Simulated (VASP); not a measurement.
A run of VASP 6.6.1:

File POSCAR:

```
GaSb
1.0
    3.0566970000      3.0566970000      0.0000000000
   -3.0566970000      3.0566970000      0.0000000000
    0.0000000000      0.0000000000      6.0983910000
Ga Sb
2 2
Direct
    0.0000000000      0.0000000000      0.0000000000
    0.5000000000      0.5000000000      0.5000000000
    0.5000000000      0.0000000000      0.2500000000
    0.0000000000      0.5000000000      0.7500000000
```

The input INCAR.step1:

```
SYSTEM = GaSb
ALGO     = Normal         ! electronic algorithm
EDIFF    = 1E-5           ! SCF threshold, eV
ENCUT    = 440            ! plane-wave cutoff, eV
GGA      = PE             ! functional
GGA_COMPAT= .FALSE.      
ISMEAR   = -1             ! smearing method
LASPH    = .TRUE.         ! aspherical terms in the spheres
LCHARG   = .FALSE.        ! write CHGCAR
LREAL    = .FALSE.        ! projectors in reciprocal space
LWAVE    = .TRUE.         ! write WAVECAR
NBANDS   = 26             ! bands
NELM     = 120            ! most SCF steps
PREC     = Accurate       ! precision mode
SIGMA    = 0.05           ! smearing width, eV
```

The input INCAR.step2:

```
SYSTEM = GaSb
ALGO     = Normal         ! electronic algorithm
EDIFF    = 1E-6           ! SCF threshold, eV
ENCUT    = 440            ! plane-wave cutoff, eV
GGA_COMPAT= .FALSE.      
ISIF     = 2              ! what is computed and relaxed
ISMEAR   = -1             ! smearing method
ISTART   = 1            
LASPH    = .TRUE.         ! aspherical terms in the spheres
LCHARG   = .TRUE.         ! write CHGCAR
LELF     = .TRUE.         ! ELF
LMIXTAU  = .TRUE.       
LREAL    = .FALSE.        ! projectors in reciprocal space
LVHAR    = .TRUE.       
LWAVE    = .FALSE.        ! write WAVECAR
METAGGA  = R2SCAN         ! meta-GGA
NBANDS   = 26             ! bands
NELM     = 120            ! most SCF steps
PREC     = Accurate       ! precision mode
SIGMA    = 0.05           ! smearing width, eV
```

KPOINTS

```
k-points
0
G
  4 4 2
  0 0 0
```

Potentials or basis: VASP PAW PBE potentials, release 64 (Ga_d, Sb).

The run is started by

```sh
$ cat potpaw_PBE.64/Ga_d/POTCAR potpaw_PBE.64/Sb/POTCAR > POTCAR
$ cp INCAR.step1 INCAR
$ mpirun -np 1 vasp_std > vasp.out
$ cp INCAR.step2 INCAR
$ mpirun -np 1 vasp_std > vasp.out
```

Hardware: 1 thread of Intel(R) Xeon(R) Processor (Emerald Rapids), on a shared host.

**Question.** How long does it take, and how much memory?

**Answer.** It took 94 s on 1 thread of Intel(R) Xeon(R) Processor (Emerald Rapids), with other jobs on the host, peak memory 0.2 GiB. Counts: k points 12.
